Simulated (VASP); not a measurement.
# AlIn3As4 (P-4m2) in VASP: notebook, part 2 of 2

VASP 6.6.1. The steps go on from the part before.

### 4 Relaxation of cell and atoms, PBE

This run uses another cell than the first one, of 23.45 Å³/atom.

File INCAR:

```
ALGO     = Normal         # electronic algorithm
EDIFF    = 1E-6           # SCF threshold, eV
EDIFFG   = -0.04          # ionic threshold
ENCUT    = 600            # plane-wave cutoff, eV
GGA      = PE             # functional
IBRION   = 2              # ionic algorithm
ISIF     = 3              # what is computed and relaxed
ISMEAR   = 0              # smearing method
LASPH    = T              # aspherical terms in the spheres
LCHARG   = F              # write CHGCAR
LREAL    = F              # projectors in reciprocal space
LWAVE    = F              # write WAVECAR
NELM     = 100            # most SCF steps
NSW      = 90             # ionic steps
PREC     = Accurate       # precision mode
SIGMA    = 0.1            # smearing width, eV
```

File KPOINTS:

```
k-points
0
Gamma
  4 4 2
```

File POSCAR:

```
AlIn3As4
1.0
    4.0480641300      0.0000000000      0.0000000000
    0.0000000000      4.0480641300      0.0000000000
    0.0000000000      0.0000000000     11.4496544000
Al In As
1 3 4
Direct
    0.5000000000      0.5000000000      0.5000000000
    0.0000000000      0.0000000000      0.7500000000
    0.5000000000      0.5000000000      0.0000000000
    0.0000000000      0.0000000000      0.2500000000
    0.5000000000      0.0000000000      0.1250000000
    0.0000000000      0.5000000000      0.3750000000
    0.5000000000      0.0000000000      0.6250000000
    0.0000000000      0.5000000000      0.8750000000
```

Command:

```bash
cat potpaw_PBE.64/Al/POTCAR potpaw_PBE.64/In_d/POTCAR potpaw_PBE.64/As/POTCAR > POTCAR
mpirun -np 1 vasp_std > vasp.out
```

Run time: 7.4 min. Hardware: 1 thread of Intel Xeon 6975P-C (Granite Rapids), shared host; peak memory 0.37 GiB.

Results (log left out):

- Free energy: -32.2593 eV
- Relaxed volume: 28.00 Å³/atom
- Relaxed cell: a = 4.315 Å, b = 4.315 Å, c = 12.029 Å, α = 90.00°, β = 90.00°, γ = 90.00°
- Space group after relaxing (to 0.1 Å): P-4m2 (No. 115)
- Energy gained by relaxing: 215.5 meV/atom
- Ionic steps: 10
- Pressure after relaxing: 0.1 GPa
- Largest force after relaxing: 0.039 eV/Å
- Band gap on the k mesh: zero (filled and empty bands touch)

Forces in eV/Å, atoms in the order of the input:
```
Al   0.000  0.000  0.000
In   0.000  0.000  0.039
In   0.000  0.000  0.000
In   0.000  0.000 -0.039
As   0.000  0.000  0.037
As   0.000  0.000  0.015
As   0.000  0.000 -0.015
As   0.000  0.000 -0.037
```

Stress tensor (GPa, compression positive):
```
0.05 0.00 0.00
0.00 0.05 0.00
0.00 0.00 0.13
```

Step by step:
```
step  energy change (eV)  largest force (eV/Å)  pressure (GPa)  volume (Å³)
   1              0.0000                1.8822           14.88       187.62
   2             -1.1868                0.3376           -4.64       253.18
   3             -1.6035                0.6252           -0.19       226.41
   4             -1.6034                0.6091           -0.35       227.24
   5             -1.6435                0.4272           -0.26       226.39
   6             -1.6954                0.2910            0.16       223.85
   7             -1.7140                0.1886           -0.06       224.71
   8             -1.7213                0.1261           -0.29       225.70
   9             -1.7232                0.0276            0.29       222.99
  10             -1.7243                0.0390            0.08       224.00
```

Final structure:
```
Al In As
1.0
     4.31528    0.00000    0.00000
     0.00000    4.31528    0.00000
     0.00000    0.00000   12.02900
Al In As
1 3 4
Direct
  0.50000 0.50000 0.50000
  0.00000 0.00000 0.73998
  0.50000 0.50000 0.00000
  0.00000 0.00000 0.26002
  0.50000 0.00000 0.12967
  0.00000 0.50000 0.39098
  0.50000 0.00000 0.60902
  0.00000 0.50000 0.87033
```

Levels at points of the mesh, in eV from the Fermi level:
| k point | band 28 | band 29 | band 30 | band 31 | band 32 | band 33 | band 34 | band 35 |
| --- | --- | --- | --- | --- | --- | --- | --- | --- |
| (0.00, 0.00, 0.00) | -1.20 | -0.12 | -0.08 | -0.02 | -0.02 | 1.51 | 1.80 | 2.24 |
| (0.50, 0.00, 0.00) | -0.91 | -0.82 | -0.79 | -0.77 | 0.93 | 1.06 | 2.34 | 2.73 |
| (0.50, 0.50, 0.00) | -2.19 | -2.11 | -2.11 | -2.01 | 1.60 | 1.60 | 1.80 | 2.33 |
| (0.00, 0.00, 0.50) | -0.62 | -0.62 | -0.39 | -0.39 | 1.22 | 1.71 | 1.85 | 1.95 |
| (0.50, 0.00, 0.50) | -1.58 | -0.90 | -0.79 | -0.78 | 1.74 | 1.88 | 1.94 | 2.05 |
| (0.50, 0.50, 0.50) | -2.41 | -2.36 | -2.36 | -2.31 | 2.47 | 2.47 | 2.55 | 2.59 |

Caveat: the k points lie up to 0.36 Å⁻¹ apart in the final cell; the volume moved by over 15 % at a fixed basis, so the end points are rough; semilocal functionals underestimate gaps, and a narrow one can read as zero; spin-orbit coupling is left out, which moves the levels of the heavy elements.

### 5 Single point, PBE

This run uses another cell than the first one, of 27.92 Å³/atom.

File INCAR:

```
SYSTEM = AlIn3As4
ALGO = Normal ; EDIFF = 1E-6
ENCUT = 520 ; GGA = PE
ISIF = 2 ; ISMEAR = 0
LASPH = .TRUE. ; LCHARG = .FALSE.
LREAL = .FALSE. ; LWAVE = .FALSE.
NBANDS = 41 ; NELM = 80
PREC = Accurate ; SIGMA = 0.1
```

File KPOINTS:

```
k-points
0
G
  10 10 4
  0 0 0
```

File POSCAR:

```
AlIn3As4
1.0
    4.2856975512      0.0000000000      0.0000000000
    0.0000000000      4.2856975512      0.0000000000
    0.0000000000      0.0000000000     12.1589060687
Al In As
1 3 4
Direct
    0.5000000000      0.5000000000      0.5000000000
    0.0000000000      0.0000000000      0.7404844310
    0.5000000000      0.5000000000      0.0000000000
    0.0000000000      0.0000000000      0.2595155690
    0.5000000000      0.0000000000      0.1297697070
    0.0000000000      0.5000000000      0.3906403194
    0.5000000000      0.0000000000      0.6093596806
    0.0000000000      0.5000000000      0.8702302930
```

Potentials or basis: VASP PAW PBE potentials, release 64 (Al, In_d, As).

Command:

```bash
cat potpaw_PBE.64/Al/POTCAR potpaw_PBE.64/In_d/POTCAR potpaw_PBE.64/As/POTCAR > POTCAR
mpirun -np 1 vasp_std > vasp.out
```

OUTCAR:

```text
SYSTEM = AlIn3As4
   EDIFF = 1E-6
   ENCUT = 520
   GGA = PE
   ISIF = 2
   ISMEAR = 0
   LASPH = .TRUE.
   LREAL = .FALSE.
   NELM = 80
   PREC = Accurate

 ion  position               nearest neighbor table
   1  0.500  0.500  0.500-   6 2.52   7 2.52   7 2.52   6 2.52
   2  0.000  0.000  0.740-   8 2.66   8 2.66   7 2.67   7 2.67
   3  0.500  0.500  0.000-   5 2.66   8 2.66   5 2.66   8 2.66
   4  0.000  0.000  0.260-   5 2.66   5 2.66   6 2.67   6 2.67
   5  0.500  0.000  0.130-   4 2.66   4 2.66   3 2.66   3 2.66
   6  0.000  0.500  0.391-   1 2.52   1 2.52   4 2.67   4 2.67
   7  0.500  0.000  0.609-   1 2.52   1 2.52   2 2.67   2 2.67
   8  0.000  0.500  0.870-   2 2.66   2 2.66   3 2.66   3 2.66

  LATTYP: Found a simple tetragonal cell.
 ALAT       =     4.2856975512
 C/A-ratio  =     2.8370891607

  Lattice vectors:

 A1 = (   4.2856975512,   0.0000000000,   0.0000000000)
 A2 = (   0.0000000000,   4.2856975512,   0.0000000000)
 A3 = (   0.0000000000,   0.0000000000,  12.1589060687)

Analysis of symmetry for initial positions (statically):
=====================================================================
 Subroutine PRICEL returns:
 Original cell was already a primitive cell.

 Routine SETGRP: Setting up the symmetry group for a
 simple tetragonal supercell.

 Subroutine GETGRP returns: Found  8 space group operations
 (whereof  8 operations were pure point group operations)
 out of a pool of 16 trial point group operations.

The static configuration has the point symmetry D_2d.

Analysis of symmetry for dynamics (positions and initial velocities):
=====================================================================
 Subroutine PRICEL returns:
 Original cell was already a primitive cell.

 Routine SETGRP: Setting up the symmetry group for a
 simple tetragonal supercell.

[... 138 lines left out ...]
  Fermi-wavevector in a.u.,A,eV,Ry     =   1.067971  2.018173 15.518295  1.140563
  Thomas-Fermi vector in A             =   2.203605
   LORBIT       =      0    0 simple, 1 ext, 2 COOP (PROOUT), +10 PAW based schemes
   GGA     = PE    functional components
   LHFCALC =     F    Hartree Fock is set to
   AEXX    =    0.0000 exact exchange contribution
   IVDW    =     0    specifies the selected vdW correction
   LEPSILON=     F    determine dielectric tensor
   LRPA    =     F    only Hartree local field effects (RPA)
 non-spin polarized calculation
 Gauss-broadening in eV      SIGMA  =   0.10
  energy-cutoff  :      520.00
  volume of cell :      223.33
 maximum number of plane-waves:      6072
 NGX is ok and might be reduce to    32

 number of electron      62.0000013 magnetization

 Free energy of the ion-electron system (eV)
  ---------------------------------------------------
  ext. energy  EPLUGINS =         0.00000000
  ---------------------------------------------------
  free energy    TOTEN  =       -32.43950774 eV

  energy without entropy =      -32.43893012  energy(sigma->0) =      -32.43921893

 E-fermi :   3.9458     XC(G=0):  -8.8535

 val. band max:        3.8907251945   @ k =   0.0000   0.0000   0.0000
 cond. band min:       4.6383568979   @ k =   0.0000   0.0000   0.2500
 fundamental gap:      0.7476317035
 Fermi energy:         3.9457859084

 k-point     1 :       0.0000    0.0000    0.0000
  band No.  band energies     occupation
      1     -10.4837      2.00000
      2     -10.4360      2.00000
      3     -10.3829      2.00000
      4     -10.3381      2.00000
      5     -10.3381      2.00000
      6     -10.3153      2.00000
[... 1045 lines left out ...]
     40       8.1616      0.00000
     41       8.5635      0.00000

 [... further k-points ...]

------------------------ aborting loop because EDIFF is reached ----------------------------------------

  FORCE on cell =-STRESS in cart. coord.  units (eV):
  Direction    XX          YY          ZZ          XY          YZ          ZX
  --------------------------------------------------------------------------------------
  -------------------------------------------------------------------------------------
  Total        0.0783535      0.0783535      0.0675319      0.0000000      0.0000000      0.0000000
  in kB        0.5621232      0.5621232      0.4844871      0.0000000      0.0000000      0.0000000
  external PRESSURE =       0.5362445 kB  Pullay stress =       0.0000000 kB

 VOLUME and BASIS-vectors are now :
 -----------------------------------------------------------------------------
  energy-cutoff  :      520.00
  volume of cell :      223.33
      direct lattice vectors                 reciprocal lattice vectors
     4.285697551  0.000000000  0.000000000     0.233334244  0.000000000  0.000000000
     0.000000000  4.285697551  0.000000000     0.000000000  0.233334244  0.000000000
     0.000000000  0.000000000 12.158906069     0.000000000  0.000000000  0.082244241

 POSITION                                       TOTAL-FORCE (eV/Angst)
 -----------------------------------------------------------------------------------
      2.14285      2.14285      6.07945        -0.000000      0.000000      0.000000
      0.00000      0.00000      9.00348        -0.000000      0.000000     -0.002263
      2.14285      2.14285      0.00000        -0.000000     -0.000000      0.000000
      0.00000      0.00000      3.15543        -0.000000      0.000000      0.002263
      2.14285      0.00000      1.57786         0.000000      0.000000      0.001801
      0.00000      2.14285      4.74976        -0.000000      0.000000     -0.012638
      2.14285      0.00000      7.40915        -0.000000      0.000000      0.012638
      0.00000      2.14285     10.58105        -0.000000      0.000000     -0.001801
 -----------------------------------------------------------------------------------
    total drift:                                0.000000     -0.000000     -0.000000

  FREE ENERGIE OF THE ION-ELECTRON SYSTEM (eV)
  ---------------------------------------------------
  free  energy   TOTEN  =       -32.4395077441 eV

  energy  without entropy=      -32.4389301218  energy(sigma->0) =      -32.43921893
```

stdout:

```text
POSCAR found type information on POSCAR AlInAs
 POSCAR found :  3 types and       8 ions
 scaLAPACK will be used
 LDA part: xc-table for (Slater+PW92), standard interpolation
 POSCAR, INCAR and KPOINTS ok, starting setup
 FFT: planning ... GRIDC
 FFT: planning ... GRID_SOFT
 FFT: planning ... GRID
 WAVECAR not read
 entering main loop
```

Run time: 4.8 min. Hardware: 1 thread of Intel Xeon 6975P-C (Granite Rapids), shared host; peak memory 0.6 GiB.

Results:

```
Free energy            : -32.4395 eV
Pressure               : 0.1 GPa
Largest force          : 0.013 eV/Å
Band gap on the k mesh : zero (filled and empty bands touch)
```

Forces in eV/Å, atoms in the order of the input:
```
Al   0.000  0.000  0.000
In   0.000  0.000 -0.002
In   0.000  0.000  0.000
In   0.000  0.000  0.002
As   0.000  0.000  0.002
As   0.000  0.000 -0.013
As   0.000  0.000  0.013
As   0.000  0.000 -0.002
```

Levels at points of the mesh, in eV from the Fermi level:
```csv
k point,band 29,band 30,band 31,band 32,band 33,band 34
"(0.00, 0.00, 0.00)",-0.23,-0.12,-0.06,-0.06,1.49,1.85
"(0.50, 0.00, 0.00)",-0.90,-0.80,-0.79,0.88,1.02,2.34
"(0.50, 0.50, 0.00)",-2.20,-2.20,-2.12,1.51,1.51,1.70
"(0.00, 0.00, 0.50)",-0.65,-0.43,-0.43,1.19,1.72,1.81
"(0.50, 0.00, 0.50)",-0.89,-0.80,-0.80,1.73,1.84,1.91
"(0.50, 0.50, 0.50)",-2.45,-2.45,-2.40,2.36,2.36,2.42
```

Caveat: semilocal functionals underestimate gaps, and a narrow one can read as zero; spin-orbit coupling is left out, which moves the levels of the heavy elements.

### 6 Relaxation of cell and atoms, PBE

File INCAR:

```
ALGO = Normal ; EDIFF = 1E-7
EDIFFG = -0.01 ; ENCUT = 600
GGA = PE ; IBRION = 2
ISIF = 3 ; ISMEAR = 0
LASPH = True ; LCHARG = False
LREAL = False ; LWAVE = False
NELM = 100 ; NSW = 100
PREC = Accurate ; SIGMA = 0.1
```

File KPOINTS:

```
k-points
0
Gamma
  10 10 4
```

File POSCAR:

```
AlIn3As4
1.0
    4.3130454653      0.0000000000      0.0000000000
    0.0000000000      4.3130454653      0.0000000000
    0.0000000000      0.0000000000     12.0557717422
Al In As
1 3 4
Direct
    0.5000000000      0.5000000000      0.5000000000
    0.0000000000      0.0000000000      0.7403168454
    0.5000000000      0.5000000000      0.0000000000
    0.0000000000      0.0000000000      0.2596831546
    0.5000000000      0.0000000000      0.1298503825
    0.0000000000      0.5000000000      0.3910241180
    0.5000000000      0.0000000000      0.6089758820
    0.0000000000      0.5000000000      0.8701496175
```

Potentials or basis: VASP PAW PBE potentials, release 64 (Al, In_d, As).

Command:

```bash
cat potpaw_PBE.64/Al/POTCAR potpaw_PBE.64/In_d/POTCAR potpaw_PBE.64/As/POTCAR > POTCAR
mpirun -np 1 vasp_std > vasp.out
```

Wall time 21 min (1 thread of Intel Xeon 6975P-C (Granite Rapids), shared host); peak memory 0.78 GiB.

It converged, with:

```
Free energy                           : -32.4397 eV
Relaxed volume                        : 27.96 Å³/atom
Relaxed cell                          : a = 4.288 Å, b = 4.288 Å, c = 12.162 Å, α = 90.00°, β = 90.00°, γ = 90.00°
Space group after relaxing (to 0.1 Å) : P-4m2 (No. 115)
Energy gained by relaxing             : 0.5 meV/atom
Ionic steps                           : 7
Pressure after relaxing               : 0.0 GPa
Largest force after relaxing          : 0.007 eV/Å
Band gap on the k mesh                : zero (filled and empty bands touch)
```

Forces in eV/Å, atoms in the order of the input:
```
Al   0.000  0.000  0.000
In   0.000  0.000  0.007
In   0.000  0.000  0.000
In   0.000  0.000 -0.007
As   0.000  0.000 -0.004
As   0.000  0.000 -0.005
As   0.000  0.000  0.005
As   0.000  0.000  0.004
```

The path:
```csv
step,energy change (eV),largest force (eV/Å),pressure (GPa),volume (Å³)
1,0.0000,0.0322,-0.16,224.27
2,-0.0022,0.0184,0.06,223.37
3,-0.0027,0.0102,0.20,222.79
4,-0.0040,0.0147,0.04,223.45
5,-0.0041,0.0162,-0.01,223.66
6,-0.0041,0.0162,0.00,223.65
7,-0.0041,0.0067,0.00,223.64
```

Final structure:
```
Al In As
1.0
     4.28813    0.00000    0.00000
     0.00000    4.28813    0.00000
     0.00000    0.00000   12.16231
Al In As
1 3 4
Direct
  0.50000 0.50000 0.50000
  0.00000 0.00000 0.74035
  0.50000 0.50000 0.00000
  0.00000 0.00000 0.25965
  0.50000 0.00000 0.12988
  0.00000 0.50000 0.39063
  0.50000 0.00000 0.60937
  0.00000 0.50000 0.87012
```

Levels at points of the mesh, in eV from the Fermi level:
```
           k point  band 29  band 30  band 31  band 32  band 33  band 34
(0.00, 0.00, 0.00)    -0.23    -0.13    -0.05    -0.05     1.49     1.85
(0.50, 0.00, 0.00)    -0.91    -0.80    -0.79     0.88     1.02     2.34
(0.50, 0.50, 0.00)    -2.20    -2.20    -2.12     1.51     1.51     1.70
(0.00, 0.00, 0.50)    -0.65    -0.42    -0.42     1.19     1.72     1.81
(0.50, 0.00, 0.50)    -0.90    -0.80    -0.80     1.73     1.84     1.90
(0.50, 0.50, 0.50)    -2.44    -2.44    -2.40     2.36     2.36     2.43
```

Caveat: semilocal functionals underestimate gaps, and a narrow one can read as zero; spin-orbit coupling is left out, which moves the levels of the heavy elements.

### 7 The runs side by side

| task | cell | k mesh | cutoff (eV) | gap on the mesh (eV) | pressure (GPa) | relaxed volume (Å³/atom) | largest force (eV/Å) |
| --- | --- | --- | --- | --- | --- | --- | --- |
| single point | a = 4.313, b = 4.313, c = 12.056 Å, 8 atoms, atomic positions A | 4 × 4 × 2 | 520 | none | 0.0 | - | 0.01 |
| single point | a = 4.048, b = 4.048, c = 11.450 Å, 8 atoms, atomic positions B | 4 × 4 × 2 | 520 | 0.92 | 14.9 | - | 1.88 |
| relaxation of cell and atoms | relaxed from a = 4.048, b = 4.048, c = 11.450 Å, 8 atoms, atomic positions B | 4 × 4 × 2 | 600 | none | 0.1 | 28.00 | 0.04 |
| single point | a = 4.286, b = 4.286, c = 12.159 Å, 8 atoms, atomic positions C | 10 × 10 × 4 | 520 | none | 0.1 | - | 0.01 |
| relaxation of cell and atoms | relaxed from a = 4.313, b = 4.313, c = 12.056 Å, 8 atoms, atomic positions A | 10 × 10 × 4 | 600 | none | 0.0 | 27.96 | 0.01 |

Alike in all rows: level PBE; potentials or basis VASP PAW PBE potentials, release 64 (Al, In_d, As); no spin polarisation; smearing gaussian 0.1 eV.

Caveats: some runs use coarse meshes; spin-orbit coupling is left out, which moves the levels of the heavy elements; semilocal functionals underestimate gaps, and a narrow one can read as zero (at least some runs); the cell stands under pressure (at least some runs); forces of over 1 eV/Å act on the atoms, so gaps and moduli don't describe the material at rest (at least some runs); the volume moved by over 15 % at a fixed basis, so the end points are rough (at least some runs).

Total energies depend on the potentials used, so only differences within one code and one set of settings carry meaning.

The gap in the log of VASP goes by the Fermi energy; the results here count the filled bands.